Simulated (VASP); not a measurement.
Wanted: the native input for a VASP 6.6.1 run.

```
Task                   : single point
Functional             : PBEsol
Potentials or basis    : VASP PAW PBE potentials, release 64 (Mg, S)
Cutoff                 : 600 eV
k mesh                 : 6 × 6 × 6
Occupations            : gaussian, width 0.02 eV
Spin                   : no spin polarisation
Dipole correction      : no
Further INCAR settings : ALGO = Normal; EDIFF = 1e-06; NBANDS = 11
```

The structure of MgS lies in POSCAR:

```
MgS
1.0
    0.0000000000      2.7974445212      2.8545647237
    2.7974445212      0.0000000000      2.8545647237
    2.7974445212      2.7974445212      0.0000000000
Mg S
1 1
Direct
    0.0000000000      0.0000000000      0.0000000000
    0.2500000000      0.2500000000      0.2500000000
```

This cell differs from its parent crystal: strained cell.

These files were run (other wordings do the same):

INCAR

```
ALGO = Normal
EDIFF = 1E-6
ENCUT = 600
GGA = PS
GGA_COMPAT = False
ISIF = 2
ISMEAR = 0
LASPH = True
LCHARG = True
LELF = True
LREAL = False
LVHAR = True
LWAVE = False
NBANDS = 11
NELM = 120
PREC = Accurate
SIGMA = 0.02
```

KPOINTS

```
k-points
0
Gamma
  6 6 6
```

Potentials or basis: VASP PAW PBE potentials, release 64 (Mg, S).

Run with:

```bash
$ cat potpaw_PBE.64/Mg/POTCAR potpaw_PBE.64/S/POTCAR > POTCAR
$ mpirun -np 1 vasp_std > vasp.out
```

Results of the run:

- Pressure: 0.5 GPa
- Band gap on the k mesh: 3.35 eV

Caveat: the cell differs from its parent crystal (strained cell); the PAW data sets were made with another functional, which shifts forces and pressure a little.

Run time: 13 s on 1 thread of Intel Xeon 8481C, with other jobs on the host, peak memory 0.18 GiB.
